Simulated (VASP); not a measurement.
Write the native input for VASP 6.6.1 that does the following.

```yaml
Task: single point
Functional: PBE
Potentials_or_basis: VASP PAW PBE potentials, release 64 (In_d, As, S)
Cutoff: 500 eV
k_mesh: 4 × 4 × 2
Occupations: gaussian, width 0.1 eV
Spin: no spin polarisation
Dipole_correction: no
Further_INCAR_settings: ALGO = Normal; EDIFF = 1e-06; NBANDS = 47
```

The structure of InAsS3 lies in POSCAR:

```
InAsS3
1.0
    5.4920809422      0.0000000000      0.0000000000
   -1.5888409858      5.4429411097      0.0000000000
   -0.6730646123     -2.8718126950      9.8185212693
In As S
2 2 6
Direct
    0.0671072827      0.2624296235      0.4623089666
    0.2523153563      0.7347583306      0.8913318421
    0.3945640104      0.7915780553      0.2810189551
    0.5239406950      0.3068792296      0.7575482657
    0.4480645794      0.4755501616      0.3673294791
    0.6386357292      0.0600274647      0.8766340377
    0.8103484928      0.9484532912      0.2524410715
    0.9131533888      0.5023445971      0.6834344168
    0.2318593901      0.5144498186      0.0637195218
    0.3098024754      0.0188423276      0.5693377436
```

One way to write it, as run:

INCAR

```
  PREC = Accurate
  ENCUT = 500
  EDIFF = 1E-6
  ISMEAR = 0
  SIGMA = 0.1
  LREAL = False
  LASPH = True
  NELM = 120
  ALGO = Normal
  ISIF = 2
  LWAVE = False
  LCHARG = True
  GGA = PE
  LELF = True
  LVHAR = True
  NBANDS = 47
  GGA_COMPAT = False
```

KPOINTS

```
Automatic mesh
0
Gamma
  4 4 2
```

Potentials or basis: VASP PAW PBE potentials, release 64 (In_d, As, S).

The run is started by

```console
$ cat potpaw_PBE.64/In_d/POTCAR potpaw_PBE.64/As/POTCAR potpaw_PBE.64/S/POTCAR > POTCAR
$ mpirun -np 1 vasp_std > vasp.out
```

It gave:

```
Pressure               : 0.2 GPa
Largest force          : 0.272 eV/Å
Band gap on the k mesh : 0.84 eV (least direct gap 1.11 eV)
```

Caveat: spin-orbit coupling is left out, which moves the levels of the heavy elements.

Run time: 7 min on 1 thread of Oxide Virtual Turin-like Processor, with other jobs on the host, peak memory 0.45 GiB.
